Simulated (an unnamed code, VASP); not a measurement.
## One calculation of CuO, two programs

Contents of INCAR:

```
SYSTEM = CuO
PREC     = Accurate       ! precision mode
ENCUT    = 520            ! plane-wave cutoff, eV
EDIFF    = 1E-6           ! SCF threshold, eV
ISMEAR   = -1             ! smearing method
SIGMA    = 0.1            ! smearing width, eV
LREAL    = .False.        ! projectors in reciprocal space
LASPH    = .True.         ! aspherical terms in the spheres
NELM     = 60             ! most SCF steps
ALGO     = Fast           ! electronic algorithm
ISIF     = 2              ! what is computed and relaxed
LWAVE    = .False.        ! write WAVECAR
LCHARG   = .False.        ! write CHGCAR
GGA      = PS             ! functional
NBANDS   = 25             ! bands
```

File KPOINTS:

```
Automatic mesh
0
Gamma
  14 14 8
  0 0 0
```

Contents of POSCAR:

```
CuO
1.0
    2.8795009639      0.0000000000      0.0000000000
    0.0390727580      2.8792794796      0.0000000000
    0.0174953863      0.0172449008      5.1763391994
Cu O
2 2
Direct
    0.5000000000      0.0000000000      0.5000000000
    0.0000000000      0.5000000000      0.0000000000
    0.0015760300      0.9983282200      0.2501129000
    0.9984239700      0.0016717800      0.7498871000
```

Input for the unnamed code:

```yaml
crystal:
  lattice:
    - [2.8795009639, 0.0, 0.0]
    - [0.039072758, 2.8792794796, 0.0]
    - [0.0174953863, 0.0172449008, 5.1763391994]
  atoms:
    - { symbol: Cu, position: [0.5, 0.0, 0.5] }
    - { symbol: Cu, position: [0.0, 0.5, 0.0] }
    - { symbol: O, position: [0.00157603, 0.99832822, 0.2501129] }
    - { symbol: O, position: [0.99842397, 0.00167178, 0.7498871] }
basis:
  ecutwfc: 420
kpoints:
  mp_grid: { grid: [14, 14, 8] }
hamiltonian:
  xc: pbesol
scf:
  occupations: { method: fermi_dirac, width: 0.1 }
output:
  forces: true
  stress: true
  eigenvalues: true
  write_density: true
  write_potential: true
  elf: true
  volumetric_format: npy
```

Alike in both runs: task single point; functional PBEsol; k mesh 14 × 14 × 8; occupations fermi-dirac, width 0.1 eV; no spin polarisation.

```csv
,VASP,unnamed code
version,VASP 6.6.1,unnamed code
potentials or method,"VASP PAW PBE potentials, release 64 (Cu, O)","scalar-relativistic, plane waves, PAW"
plane-wave cutoff (eV),520,420
valence electrons in the cell,34,50
```

VASP gave:

- gap on the k mesh at the Fermi level (eV): none
- pressure (GPa): -1.5
- traceless stress, the component that is largest in VASP (GPa): -2.15
- rms of the force components (eV/Å): 0.005

Q: Estimate the unnamed code's values.

A: gap on the k mesh at the Fermi level (eV): none; pressure (GPa): -2.0; traceless stress, the component that is largest in VASP (GPa): -2.46; rms of the force components (eV/Å): 0.005.

VASP's potentials were made for PBE, not for PBEsol. Atom by atom the forces differ by 0.001 eV/Å (rms over components). A gap of «none» marks a metal or a gap that the smearing closes. VASP's potentials hold 34 valence electrons a cell and the unnamed code's 50, so a difference there can come from the potentials and not from the codes.

Run times:

- unnamed code: 56 s of wall time on 1 thread of an Intel Xeon Platinum 8259CL (Skylake/Cascade Lake), started by `dft run input.yaml --threads 1 --pin off --max-ram 2560MiB --backend cpu --events-out ev --progress --plain --runs-dir out`.

Each run was timed once on a host shared with other jobs, which can slow it. A run may also have computed things that aren't shown. The unnamed code was a development build. These times show the scale of the cost.
